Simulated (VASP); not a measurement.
Write the native input for VASP 6.6.1 that does the following.

| Property | Result |
| --- | --- |
| Task | single point |
| Functional | PBE |
| Potentials or basis | VASP PAW PBE potentials, release 64 (Y_sv) |
| Cutoff | 520 eV |
| k mesh | 13 × 13 × 13 |
| Occupations | fermi-dirac, width 0.05 eV |
| Spin | collinear spin |
| Starting moments | [1.0, 1.0] μB |
| Dipole correction | no |
| Further INCAR settings | ALGO = Normal; EDIFF = 1e-07; NBANDS = 22 |

The structure of Y lies in POSCAR:

```
Y
1.0
    0.0000000000      3.5250842775      3.5250842775
    3.5250842775      0.0000000000      3.5250842775
    3.5250842775      3.5250842775      0.0000000000
Y
2
Direct
    0.1250000000      0.1250000000      0.1250000000
    0.8750000000      0.8750000000      0.8750000000
```

This isn't the form of Y at room conditions, which is hcp.

These files were run (other wordings do the same):

INCAR

```
SYSTEM = Y
  PREC = Accurate
  ENCUT = 520
  EDIFF = 1E-7
  ISMEAR = -1
  SIGMA = 0.05
  LREAL = .FALSE.
  LASPH = .TRUE.
  NELM = 150
  ALGO = Normal
  ISIF = 2
  LWAVE = .FALSE.
  LCHARG = .FALSE.
  ISPIN = 2
  MAGMOM = 1 1
  LORBIT = 11
  LMAXMIX = 4
  GGA = PE
  NBANDS = 22
```

KPOINTS

```
Automatic mesh
0
G
  13 13 13
  0 0 0
```

Potentials or basis: VASP PAW PBE potentials, release 64 (Y_sv).

Command:

```sh
$ cat potpaw_PBE.64/Y_sv/POTCAR > POTCAR
$ mpirun -np 1 vasp_std > vasp.out
```

Results of the run:

```
Pressure                                              : 0.0 GPa
Band gap on the k mesh                                : zero (filled and empty bands overlap)
Net moment                                            : 0.00 μB per cell
Valence electrons inside the program's atomic spheres : Y 9.47
```

Wall time 10 min on 1 thread of Intel(R) Xeon(R) Platinum 8488C (Sapphire Rapids), on a shared host, peak memory 0.45 GiB.
